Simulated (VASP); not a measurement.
A run of VASP 6.6.1:

File INCAR:

```
SYSTEM = Fe
PREC = Accurate ; ENCUT = 600
EDIFF = 1E-6 ; ISMEAR = -1
SIGMA = 0.1 ; LREAL = .False.
LASPH = .True. ; NELM = 200
ALGO = Normal ; ISIF = 2
LWAVE = .False. ; LCHARG = .False.
ISPIN = 2 ; MAGMOM = 4
LORBIT = 11 ; LMAXMIX = 4
GGA = CA ; NBANDS = 14
GGA_COMPAT = .False.
```

The input KPOINTS:

```
Automatic mesh
0
Gamma
  15 15 15
  0 0 0
```

The input POSCAR:

```
Fe
1.0
   -1.4201633300      1.4201633300      1.4201633300
    1.4201633300     -1.4201633300      1.4201633300
    1.4201633300      1.4201633300     -1.4201633300
Fe
1
Direct
    0.0000000000      0.0000000000      0.0000000000
```

Potentials or basis: VASP PAW LDA potentials, release 64 (Fe).

Launch:

```console
$ cat potpaw_LDA.64/Fe/POTCAR > POTCAR
$ mpirun -np 1 vasp_std > vasp.out
```

Hardware: 1 thread of Intel Xeon 8481C, on a shared host.

Task: Estimate the wall time of this run.

Result: Wall time 28 s on 1 thread of Intel Xeon 8481C (shared host), peak memory 0.15 GiB. Counts: scf iterations 12, k points 120.
